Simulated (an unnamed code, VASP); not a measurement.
## MoS2 in VASP and in the unnamed code

The input INCAR:

```
SYSTEM = MoS2
PREC = Accurate
ENCUT = 520
EDIFF = 1E-6
ISMEAR = 0
SIGMA = 0.05
LREAL = .False.
LASPH = .True.
NELM = 80
ALGO = Normal
ISIF = 2
LWAVE = .False.
LCHARG = .False.
GGA = PE
IVDW = 12
NBANDS = 35
```

KPOINTS

```
regular mesh
0
Gamma
  12 12 4
  0 0 0
```

POSCAR

```
MoS2
1.0
    3.1808000000      0.0000000000      0.0000000000
   -1.5904000000      2.7546536043      0.0000000000
    0.0000000000      0.0000000000     12.0957854159
Mo S
2 4
Direct
    0.6666666667      0.3333333333      0.2501439769
    0.3333333333      0.6666666667      0.7498560231
    0.3333333333      0.6666666667      0.3795985159
    0.6666666667      0.3333333333      0.8793132861
    0.3333333333      0.6666666667      0.1206867139
    0.6666666667      0.3333333333      0.6204014841
```

Input for the unnamed code:

```yaml
crystal:
  lattice:
    - [3.1808, 0.0, 0.0]
    - [-1.5904, 2.7546536043, 0.0]
    - [0.0, 0.0, 12.0957854159]
  atoms:
    - { symbol: Mo, position: [0.6666666667, 0.3333333333, 0.2501439769] }
    - { symbol: Mo, position: [0.3333333333, 0.6666666667, 0.7498560231] }
    - { symbol: S, position: [0.3333333333, 0.6666666667, 0.3795985159] }
    - { symbol: S, position: [0.6666666667, 0.3333333333, 0.8793132861] }
    - { symbol: S, position: [0.3333333333, 0.6666666667, 0.1206867139] }
    - { symbol: S, position: [0.6666666667, 0.3333333333, 0.6204014841] }
basis:
  ecutwfc: 420
kpoints:
  mp_grid: { grid: [12, 12, 4] }
hamiltonian:
  xc: pbe
  pseudopotentials: { kind: paw, paw: { folder: soft_1 } }
  dispersion: d3bj
scf:
  occupations: { method: gaussian, width: 0.05 }
output:
  forces: true
  stress: true
  eigenvalues: true
```

Alike in both runs: task single point; functional PBE; dispersion D3(BJ); k mesh 12 × 12 × 4; occupations gaussian, width 0.05 eV; no spin polarisation.

|  | VASP | unnamed code |
| --- | --- | --- |
| version | VASP 6.6.1 | unnamed code |
| potentials or method | VASP PAW PBE potentials, release 64 (Mo_sv, S) | scalar-relativistic, plane waves, PAW |
| plane-wave cutoff (eV) | 520 | 420 |
| valence electrons in the cell | 52 | 52 |

The unnamed code gave:

| Property | Result |
| --- | --- |
| gap on the k mesh at the Fermi level (eV) | 0.77 |
| least direct gap on the mesh (eV) | 1.61 |
| pressure (GPa) | -2.8 |
| traceless stress, the component that is largest in VASP (GPa) | 0.96 |
| rms of the force components (eV/Å) | 0.091 |

Q: Estimate VASP's values.

A: gap on the k mesh at the Fermi level (eV): 0.79; least direct gap on the mesh (eV): 1.61; pressure (GPa): -3.0; traceless stress, the component that is largest in VASP (GPa): 0.93; rms of the force components (eV/Å): 0.097.

Atom by atom the forces differ by 0.006 eV/Å (rms over components).

Cost of the runs:

- unnamed code: 3.9 s of wall time on 4 threads of an Arm Neoverse V1, started by `dft run input.yaml --threads 4 --pin off --max-ram 8192MiB --backend cpu --events-out ev --progress --plain --runs-dir out`.

Each time is that of a single run on a host shared with other jobs, which can slow it. A time includes anything else that the run computed. The unnamed code was a development build.
